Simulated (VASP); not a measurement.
# KHfS2 (P-6m2) in VASP: further runs

Runs on KHfS2. Level: PBE. Tasks: single point, relaxation of cell and atoms.

All numbers are computed with VASP 6.6.1; they aren't measurements. Logs are shortened: lines on timing, memory, paths and dates and some standing lists are left out, and cuts for length are marked.

### 1 The cell of the first run

Symmetry: P-6m2, No. 187, hexagonal system. The conventional cell has a = 3.644 Å, b = 3.644 Å, c = 7.669 Å, α = 90.00°, β = 90.00°, γ = 120.00°. K (site symmetry -6m2) has 6 S at 3.10 Å and 6 K at 3.64 Å within 4.1 Å. Hf (site symmetry -6m2) has 6 S at 2.61 Å within 3.4 Å. Within 3.4 Å of S (site symmetry 3m) lie 3 Hf at 2.61 Å and 1 S at 3.10 Å and 3 K at 3.10 Å.

### 2 Single point, PBE

Contents of INCAR:

```
PREC     = Accurate       # precision mode
ENCUT    = 520            # plane-wave cutoff, eV
EDIFF    = 1E-6           # SCF threshold, eV
ISMEAR   = 0              # smearing method
SIGMA    = 0.1            # smearing width, eV
LREAL    = False          # projectors in reciprocal space
LASPH    = True           # aspherical terms in the spheres
NELM     = 60             # most SCF steps
ALGO     = Normal         # electronic algorithm
ISIF     = 2              # what is computed and relaxed
LWAVE    = False          # write WAVECAR
LCHARG   = True           # write CHGCAR
GGA      = PE             # functional
LELF     = True           # ELF
LVHAR    = True         
NBANDS   = 24             # bands
```

Contents of KPOINTS:

```
regular mesh
0
Gamma
  15 15 6
```

Contents of POSCAR:

```
KHfS2
1.0
    3.6442089768      0.0000000000      0.0000000000
   -1.8221044884      3.1559775506      0.0000000000
    0.0000000000      0.0000000000      7.6687696494
K Hf S
1 1 2
Direct
    0.3333333333      0.6666666667      0.5000000000
    0.0000000000      0.0000000000      0.0000000000
    0.6666666667      0.3333333333      0.2022437180
    0.6666666667      0.3333333333      0.7977562820
```

Potentials or basis: VASP PAW PBE potentials, release 64 (K_sv, Hf_pv, S).

Started as:

```sh
$ cat potpaw_PBE.64/K_sv/POTCAR potpaw_PBE.64/Hf_pv/POTCAR potpaw_PBE.64/S/POTCAR > POTCAR
$ mpirun -np 1 vasp_std > vasp.out
```

OUTCAR:

```text
PREC = Accurate
   ENCUT = 520
   EDIFF = 1E-6
   ISMEAR = 0
   LREAL = False
   LASPH = True
   NELM = 60
   ISIF = 2
   GGA = PE

 ion  position               nearest neighbor table
   1  0.333  0.667  0.500-   3 3.10   4 3.10   3 3.10   4 3.10   3 3.10   4 3.10
   2  0.000  0.000  0.000-   3 2.61   4 2.61   3 2.61   4 2.61   3 2.61   4 2.61
   3  0.667  0.333  0.202-   2 2.61   2 2.61   2 2.61   1 3.10   1 3.10   1 3.10
   4  0.667  0.333  0.798-   2 2.61   2 2.61   2 2.61   1 3.10   1 3.10   1 3.10

  LATTYP: Found a hexagonal cell.
 ALAT       =     3.6442089768
 C/A-ratio  =     2.1043715380

  Lattice vectors:

 A1 = (   3.6442089768,   0.0000000000,   0.0000000000)
 A2 = (  -1.8221044884,   3.1559775506,   0.0000000000)
 A3 = (   0.0000000000,   0.0000000000,   7.6687696494)

Analysis of symmetry for initial positions (statically):
=====================================================================
 Subroutine PRICEL returns:
 Original cell was already a primitive cell.

 Routine SETGRP: Setting up the symmetry group for a
 hexagonal supercell.

 Subroutine GETGRP returns: Found 12 space group operations
 (whereof 12 operations were pure point group operations)
 out of a pool of 24 trial point group operations.

The static configuration has the point symmetry D_3h.

Analysis of symmetry for dynamics (positions and initial velocities):
=====================================================================
 Subroutine PRICEL returns:
 Original cell was already a primitive cell.

 Routine SETGRP: Setting up the symmetry group for a
 hexagonal supercell.

 Subroutine GETGRP returns: Found 12 space group operations
 (whereof 12 operations were pure point group operations)
 out of a pool of 24 trial point group operations.

The dynamic configuration has the point symmetry D_3h.

 Subroutine INISYM returns: Found 12 space group operations
 (whereof 12 operations are pure point group operations),
 and found     1 'primitive' translations

----------------------------------------------------------------------------------------

                                     Primitive cell

  volume of cell :      88.1988

  direct lattice vectors                    reciprocal lattice vectors
[... 89 lines left out ...]
   ENCUT  =  520.0 eV  38.22 Ry    6.18 a.u.   6.78  6.78 14.26*2*pi/ulx,y,z
   NELM   =     60;   NELMIN=  2; NELMDL= -5     # of ELM steps
   EDIFF  = 0.1E-05   stopping-criterion for ELM
   LREAL  =      F    real-space projection
   EDIFFG = 0.1E-04   stopping-criterion for IOM
   NSW    =      0    number of steps for IOM
   IBRION =     -1    ionic relax: 0-MD 1-quasi-New 2-CG
   NFREE  =      0    steps in history (QN), initial steepest desc. (CG)
   ISIF   =      2    stress and relaxation
   ISYM   =      2    0-nonsym 1-usesym 2-fastsym
   POTIM  = 0.5000    time-step for ionic-motion
   TEBEG  =    0.0;   TEEND  =   0.0 temperature during run
   PSTRESS=    0.0 pullay stress
   NELECT =      31.0000    total number of electrons
   NUPDOWN=      -1.0000    fix difference up-down
   EMIN   =  10.00;   EMAX   =-10.00  energy-range for DOS
   EFERMI =   0.00;   METHOD = LEGACY
   ISMEAR =     0;   SIGMA  =   0.10  broadening in eV -4-tet -1-fermi 0-gaus
   EFERMI_NEDOS =   21; number of points for ismear=-14 and -15
   IALGO  =     38    algorithm
   IMIX   =      4    mixing-type and parameters
     AMIX     =   0.40;   BMIX     =  1.00
     AMIX_MAG =   1.60;   BMIX_MAG =  1.00
  volume/ion in A,a.u.               =      22.05       148.80
  Fermi-wavevector in a.u.,A,eV,Ry     =   1.155335  2.183266 18.161029  1.334798
  Thomas-Fermi vector in A             =   2.291964
   LORBIT       =      0    0 simple, 1 ext, 2 COOP (PROOUT), +10 PAW based schemes
   GGA     = PE    functional components
   LHFCALC =     F    Hartree Fock is set to
   AEXX    =    0.0000 exact exchange contribution
   IVDW    =     0    specifies the selected vdW correction
   LEPSILON=     F    determine dielectric tensor
   LRPA    =     F    only Hartree local field effects (RPA)
 non-spin polarized calculation
 Gauss-broadening in eV      SIGMA  =   0.10
  energy-cutoff  :      520.00
  volume of cell :       88.20
 maximum number of plane-waves:      2396
 NGX is ok and might be reduce to    28
   NGX = 13   NGY = 13   NGZ = 29

 number of electron      31.0000001 magnetization

 Free energy of the ion-electron system (eV)
  ---------------------------------------------------
  ext. energy  EPLUGINS =         0.00000000
  ---------------------------------------------------
  free energy    TOTEN  =       -24.98340217 eV

  energy without entropy =      -24.97036783  energy(sigma->0) =      -24.97688500

 E-fermi :   4.6605     XC(G=0):  -9.6944

 val. band max:        4.6546431276   @ k =   0.4000   0.1333   0.5000
 cond. band min:       4.6715379580   @ k =   0.2667   0.2000   0.3333
 fundamental gap:      0.0168948304
 Fermi energy:         4.6604870110

 k-point     1 :       0.0000    0.0000    0.0000
  band No.  band energies     occupation
      1     -26.7308      2.00000
      2     -26.6390      2.00000
      3     -26.6390      2.00000
      4     -26.5473      2.00000
      5     -10.3143      2.00000
      6      -9.8512      2.00000
[... 637 lines left out ...]
     23      10.2052      0.00000
     24      10.5421      0.00000

 [... further k-points ...]

------------------------ aborting loop because EDIFF is reached ----------------------------------------

  FORCE on cell =-STRESS in cart. coord.  units (eV):
  Direction    XX          YY          ZZ          XY          YZ          ZX
  --------------------------------------------------------------------------------------
  -------------------------------------------------------------------------------------
  Total       -0.1876991     -0.1876991     -0.1382833      0.0000000     -0.0000000      0.0000000
  in kB       -3.4096509     -3.4096509     -2.5119882      0.0000000     -0.0000000      0.0000000
  external PRESSURE =      -3.1104300 kB  Pullay stress =       0.0000000 kB

 VOLUME and BASIS-vectors are now :
 -----------------------------------------------------------------------------
  energy-cutoff  :      520.00
  volume of cell :       88.20
      direct lattice vectors                 reciprocal lattice vectors
     3.644208977  0.000000000  0.000000000     0.274407973  0.158429517  0.000000000
    -1.822104488  3.155977551  0.000000000     0.000000000  0.316859035  0.000000000
     0.000000000  0.000000000  7.668769649     0.000000000  0.000000000  0.130399014

 POSITION                                       TOTAL-FORCE (eV/Angst)
 -----------------------------------------------------------------------------------
     -0.00000      2.10399      3.83438        -0.000000      0.000000      0.000000
      0.00000      0.00000      0.00000        -0.000000      0.000000      0.000000
      1.82210      1.05199      1.55096         0.000000     -0.000000     -0.067428
      1.82210      1.05199      6.11781         0.000000      0.000000      0.067428
 -----------------------------------------------------------------------------------
    total drift:                               -0.000000      0.000000      0.000000

  FREE ENERGIE OF THE ION-ELECTRON SYSTEM (eV)
  ---------------------------------------------------
  free  energy   TOTEN  =       -24.9834021718 eV

  energy  without entropy=      -24.9703678321  energy(sigma->0) =      -24.97688500
```

OSZICAR:

```text
N       E                     dE             d eps       ncg     rms          rms(c)
DAV:   1     0.176728053064E+03    0.17673E+03   -0.14603E+04  5184   0.115E+03
DAV:   2    -0.135101733747E+02   -0.19024E+03   -0.17945E+03  6144   0.304E+02
DAV:   3    -0.264951136913E+02   -0.12985E+02   -0.12855E+02  8672   0.638E+01
DAV:   4    -0.267574907073E+02   -0.26238E+00   -0.26185E+00  6984   0.843E+00
DAV:   5    -0.267629478437E+02   -0.54571E-02   -0.54563E-02  7848   0.101E+00    0.406E+01
DAV:   6    -0.250679877425E+02    0.16950E+01   -0.35177E+00  5664   0.927E+00    0.296E+01
DAV:   7    -0.250282996930E+02    0.39688E-01   -0.13259E+00  6480   0.669E+00    0.355E+00
DAV:   8    -0.249835662272E+02    0.44733E-01   -0.24189E-01  6336   0.273E+00    0.129E+00
DAV:   9    -0.249830510827E+02    0.51514E-03   -0.21407E-02  6672   0.828E-01    0.621E-01
DAV:  10    -0.249832245116E+02   -0.17343E-03   -0.19559E-03  6720   0.217E-01    0.283E-01
DAV:  11    -0.249833717439E+02   -0.14723E-03   -0.25837E-04  6984   0.908E-02    0.140E-01
DAV:  12    -0.249833948974E+02   -0.23154E-04   -0.44244E-05  6192   0.366E-02    0.637E-02
DAV:  13    -0.249834004436E+02   -0.55462E-05   -0.76287E-06  6640   0.154E-02    0.273E-02
DAV:  14    -0.249834020194E+02   -0.15758E-05   -0.19079E-06  5600   0.799E-03    0.730E-03
DAV:  15    -0.249834021718E+02   -0.15237E-06   -0.37525E-07  4792   0.355E-03
   1 F= -.24983402E+02 E0= -.24976885E+02  d E =-.130343E-01
```

stdout:

```text
POSCAR found type information on POSCAR K HfS
 POSCAR found :  3 types and       4 ions
 scaLAPACK will be used
 LDA part: xc-table for (Slater+PW92), standard interpolation
 POSCAR, INCAR and KPOINTS ok, starting setup
 FFT: planning ... GRIDC
 FFT: planning ... GRID_SOFT
 FFT: planning ... GRID
 WAVECAR not read
 entering main loop
```

Run time: 10 min. Hardware: 1 thread of Intel Xeon 8259CL, shared host; peak memory 0.34 GiB.

Results:

```yaml
Free_energy: -24.9834 eV
Pressure: -0.3 GPa
Largest_force: 0.067 eV/Å
Band_gap_on_the_k_mesh: zero (an odd number of electrons rules out a gap without spin polarisation)
```

Forces in eV/Å, atoms in the order of the input:
```
K    0.000  0.000  0.000
Hf   0.000  0.000  0.000
S    0.000  0.000 -0.067
S    0.000  0.000  0.067
```

Levels at points of the mesh, in eV from the Fermi level:
```
           k point  band 12  band 13  band 14  band 15  band 16  band 17  band 18  band 19
(0.00, 0.00, 0.00)    -3.13    -2.33    -2.33    -2.15     0.48     1.97     2.44     2.44
(0.00, 0.00, 0.50)    -3.13    -3.13    -2.34    -2.34     1.29     2.58     2.58     2.59
```

Caveat: spin-orbit coupling is left out, which moves the levels of the heavy elements; an odd number of electrons without spin polarisation forces a metal; a magnetic or distorted state may lie lower.

### 3 Relaxation of cell and atoms, PBE

This run uses another cell than the first one, of 22.00 Å³/atom.

Contents of INCAR:

```
SYSTEM = KHfS2
ALGO = Normal ; EDIFF = 1E-6
EDIFFG = -0.01 ; ENCUT = 600
GGA = PE ; IBRION = 2
ISIF = 3 ; ISMEAR = 0
LASPH = .TRUE. ; LCHARG = .FALSE.
LREAL = .FALSE. ; LWAVE = .FALSE.
NELM = 100 ; NSW = 100
PREC = Accurate ; SIGMA = 0.1
```

Contents of KPOINTS:

```
k-points
0
G
  15 15 6
  0 0 0
```

Contents of POSCAR:

```
KHfS2
1.0
    3.6446673696      0.0000000000      0.0000000000
   -1.8223336848      3.1563745304      0.0000000000
    0.0000000000      0.0000000000      7.6494898952
K Hf S
1 1 2
Direct
    0.3333333333      0.6666666667      0.5000000000
    0.0000000000      0.0000000000      0.0000000000
    0.6666666667      0.3333333333      0.2028519695
    0.6666666667      0.3333333333      0.7971480305
```

Potentials or basis: VASP PAW PBE potentials, release 64 (K_sv, Hf_pv, S).

Started as:

```sh
$ cat potpaw_PBE.64/K_sv/POTCAR potpaw_PBE.64/Hf_pv/POTCAR potpaw_PBE.64/S/POTCAR > POTCAR
$ mpirun -np 1 vasp_std > vasp.out
```

OUTCAR:

```text
SYSTEM = KHfS2
   EDIFF = 1E-6
   EDIFFG = -0.01
   ENCUT = 600
   GGA = PE
   IBRION = 2
   ISIF = 3
   ISMEAR = 0
   LASPH = .TRUE.
   LREAL = .FALSE.
   NELM = 100
   NSW = 100
   PREC = Accurate

 ion  position               nearest neighbor table
   1  0.333  0.667  0.500-   3 3.10   4 3.10   3 3.10   4 3.10   3 3.10   4 3.10
   2  0.000  0.000  0.000-   3 2.61   4 2.61   3 2.61   4 2.61   3 2.61   4 2.61
   3  0.667  0.333  0.203-   2 2.61   2 2.61   2 2.61   1 3.10   1 3.10   1 3.10
   4  0.667  0.333  0.797-   2 2.61   2 2.61   2 2.61   1 3.10   1 3.10   1 3.10

  LATTYP: Found a hexagonal cell.
 ALAT       =     3.6446673696
 C/A-ratio  =     2.0988170166

  Lattice vectors:

 A1 = (   3.6446673696,   0.0000000000,   0.0000000000)
 A2 = (  -1.8223336848,   3.1563745304,   0.0000000000)
 A3 = (   0.0000000000,   0.0000000000,   7.6494898952)

Analysis of symmetry for initial positions (statically):
=====================================================================
 Subroutine PRICEL returns:
 Original cell was already a primitive cell.

 Routine SETGRP: Setting up the symmetry group for a
 hexagonal supercell.
[... 179 lines left out ...]
  --------------------------------------------------------------------------------------
  -------------------------------------------------------------------------------------
  Total       -0.1691020     -0.1691020     -0.0229659      0.0000000     -0.0000000      0.0000000
  in kB       -3.0787921     -3.0787921     -0.4181337      0.0000000     -0.0000000      0.0000000
  external PRESSURE =      -2.1919060 kB  Pullay stress =       0.0000000 kB
[... 139 lines left out ...]
--------------------------------------- Ionic step        5  -------------------------------------------

 number of electron      31.0000001 magnetization

 Free energy of the ion-electron system (eV)
  ---------------------------------------------------
  ext. energy  EPLUGINS =         0.00000000
  ---------------------------------------------------
  free energy    TOTEN  =       -24.98449353 eV

  energy without entropy =      -24.97153396  energy(sigma->0) =      -24.97801375

 E-fermi :   4.6859     XC(G=0):  -9.7052

 val. band max:        4.6804569547   @ k =   0.4000   0.1333   0.5000
 cond. band min:       4.6969578495   @ k =   0.2667   0.2000   0.3333
 fundamental gap:      0.0165008947
 Fermi energy:         4.6859256956

 k-point     1 :       0.0000    0.0000    0.0000
  band No.  band energies     occupation
      1     -26.6844      2.00000
      2     -26.5905      2.00000
      3     -26.5905      2.00000
      4     -26.5456      2.00000
      5     -10.3077      2.00000
      6      -9.8460      2.00000
[... 505 lines left out ...]
      6     -10.1204      2.00000
[... 11 lines left out ...]
     18       8.1882      0.00000
     19       8.4767      0.00000

 [... further k-points ...]

------------------------ aborting loop because EDIFF is reached ----------------------------------------

  FORCE on cell =-STRESS in cart. coord.  units (eV):
  Direction    XX          YY          ZZ          XY          YZ          ZX
  --------------------------------------------------------------------------------------
  -------------------------------------------------------------------------------------
  Total        0.0295291      0.0295291     -0.0147075     -0.0000000      0.0000000     -0.0000000
  in kB        0.5379115      0.5379115     -0.2679156     -0.0000000      0.0000000     -0.0000000
  external PRESSURE =       0.2693025 kB  Pullay stress =       0.0000000 kB
[... 19 lines left out ...]
  FREE ENERGIE OF THE ION-ELECTRON SYSTEM (eV)
  ---------------------------------------------------
  free  energy   TOTEN  =       -24.9844935319 eV

  energy  without entropy=      -24.9715339596  energy(sigma->0) =      -24.97801375

 reached required accuracy - stopping structural energy minimisation
```

CONTCAR:

```text
KHfS2
   1.00000000000000
     3.6374110226974432    0.0000000000000000    0.0000000000000000
    -1.8187055113487216    3.1500903496438197   -0.0000000000000000
    -0.0000000000000000   -0.0000000000000000    7.6759971510960998
  K               Hf              S
     1     1     2
Direct
     0.3333333332999970    0.6666666667000030    0.5000000000000000
     0.0000000000000000    0.0000000000000000    0.0000000000000000
     0.6666666667000030    0.3333333332999970    0.2017191625624397
     0.6666666667000030    0.3333333332999970    0.7982808374375603

  0.00000000E+00  0.00000000E+00  0.00000000E+00
  0.00000000E+00  0.00000000E+00  0.00000000E+00
  0.00000000E+00  0.00000000E+00  0.00000000E+00
  0.00000000E+00  0.00000000E+00  0.00000000E+00
```

Run time: 25 min. Hardware: 1 thread of Intel Xeon 8259CL, shared host; peak memory 0.39 GiB.

Results:

```
Free energy                           : -24.9845 eV
Relaxed volume                        : 21.99 Å³/atom
Relaxed cell                          : a = 3.637 Å, b = 3.637 Å, c = 7.676 Å, α = 90.00°, β = 90.00°, γ = 120.00°
Space group after relaxing (to 0.1 Å) : P-6m2 (No. 187)
Energy gained by relaxing             : 0.3 meV/atom
Ionic steps                           : 5
Pressure after relaxing               : 0.0 GPa
Largest force after relaxing          : 0.008 eV/Å
Band gap on the k mesh                : zero (an odd number of electrons rules out a gap without spin polarisation)
```

Forces in eV/Å, atoms in the order of the input:
```
K    0.000  0.000  0.000
Hf   0.000  0.000  0.000
S    0.000  0.000 -0.008
S    0.000  0.000  0.008
```

Step by step:
| step | energy change (eV) | largest force (eV/Å) | pressure (GPa) | volume (Å³) |
| --- | --- | --- | --- | --- |
| 1 | 0.0000 | 0.0987 | -0.22 | 88.00 |
| 2 | -0.0007 | 0.0101 | 0.24 | 87.62 |
| 3 | -0.0007 | 0.0240 | 0.17 | 87.67 |
| 4 | -0.0011 | 0.0144 | 0.09 | 87.84 |
| 5 | -0.0012 | 0.0076 | 0.03 | 87.95 |

Final structure:
```
K Hf S
1.0
     3.63741    0.00000    0.00000
    -1.81871    3.15009    0.00000
     0.00000    0.00000    7.67600
K Hf S
1 1 2
Direct
  0.33333 0.66667 0.50000
  0.00000 0.00000 0.00000
  0.66667 0.33333 0.20172
  0.66667 0.33333 0.79828
```

Levels at points of the mesh, in eV from the Fermi level:
```tsv
k point	band 13	band 14	band 15	band 16	band 17	band 18
(0.00, 0.00, 0.00)	-2.32	-2.32	-2.16	0.47	1.99	2.46
(0.00, 0.00, 0.50)	-3.14	-2.34	-2.34	1.30	2.60	2.60
```

Caveat: spin-orbit coupling is left out, which moves the levels of the heavy elements; an odd number of electrons without spin polarisation forces a metal; a magnetic or distorted state may lie lower.
